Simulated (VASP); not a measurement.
Runs of VASP 6.6.1 on HgTe. The structure is that of space group F-43m (No. 216), or close to it. The cells are those of the table. 

```tsv
cell	gap on the mesh (eV)	pressure (GPa)
a = 4.656 Å, angles 60.0°, 2 atoms	none	1.2
a = 4.607 Å, angles 60.0°, 2 atoms	none	(b)
a = 4.558 Å, angles 60.0°, 2 atoms	none	4.2
a = 4.840 Å, angles 60.0°, 2 atoms	none	(a)
a = 4.796 Å, angles 60.0°, 2 atoms	none	-1.7
a = 4.750 Å, angles 60.0°, 2 atoms	none	-0.9
```

Alike in all rows: task single point; level PBE; potentials or basis VASP PAW PBE potentials, release 64 (Hg, Te); no spin polarisation; k mesh 12 × 12 × 12; cutoff (eV) 500; smearing gaussian 0.1 eV.

**Question.** Estimate the missing entries.

**Answer.** (a) -2.3; (b) 2.5.

Caveats: semilocal functionals underestimate gaps, and a narrow one can read as zero; spin-orbit coupling is left out, which moves the levels of the heavy elements; the cell stands under pressure (at least some runs).

A k mesh can miss the band edges, and the runs leave out spin-orbit coupling on Hg, Te.

A gap of «none» marks levels without a gap at the run's occupations.

Cost: 6 timed runs behind this (PBE single point; inputs of 2 atoms) took 32 s to 2 min of wall time each (median 62 s), on one MPI rank of Intel Xeon 8481C. Launch command: `mpirun -np 1 vasp_std > vasp.out`. The hosts were shared, so the times are rough.
